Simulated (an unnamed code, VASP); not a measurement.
**C in VASP and in the unnamed code**

```
C
1.0
     0.00000    1.68204    1.85243
     1.68204    0.00000    1.85243
     1.68204    1.68204    0.00000
C
2
Cartesian
  1.6820 1.6820 1.8524
  2.5231 2.5231 2.7786
```

Alike in both runs: task single point; functional LDA; k mesh 12 × 12 × 12; occupations gaussian, width 0.05 eV; no spin polarisation.

|  | VASP | unnamed code |
| --- | --- | --- |
| version | VASP 6.6.1 | unnamed code |
| potentials or method | VASP PAW LDA potentials, release 64 (C_h), cutoff 910 eV | scalar-relativistic, plane waves, PAW |
| valence electrons in the cell | 8 | 8 |

The unnamed code gave:

| Quantity | Value |
| --- | --- |
| gap on the k mesh at the Fermi level (eV) | 3.07 |
| least direct gap on the mesh (eV) | 4.88 |

Question: Estimate VASP's values.

Answer: gap on the k mesh at the Fermi level (eV): 3.06; least direct gap on the mesh (eV): 4.89.

LDA's correlation is that of Perdew and Zunger in VASP and of Perdew and Wang (1992) in the unnamed code.

Noted on VASP's run: the cutoff is short for stress, so the pressure is rough.

How long it took:

|  | VASP | unnamed code |
| --- | --- | --- |
| wall time | not given | 1.3 s |
| run on | 1 core | 1 thread |
| processor | Intel Xeon 6975P-C (Granite Rapids) | Arm Neoverse V2 |
| launch command | `mpirun -np 1 vasp_std > vasp.out` | `dft run input.yaml --threads 1 --pin off --max-ram 2048MiB --backend cpu --events-out ev --progress --plain --runs-dir out` |

Each run was timed once on a host shared with other jobs, which can slow it. A run may also have computed things that aren't shown. The unnamed code was a development build. These times show the scale of the cost.
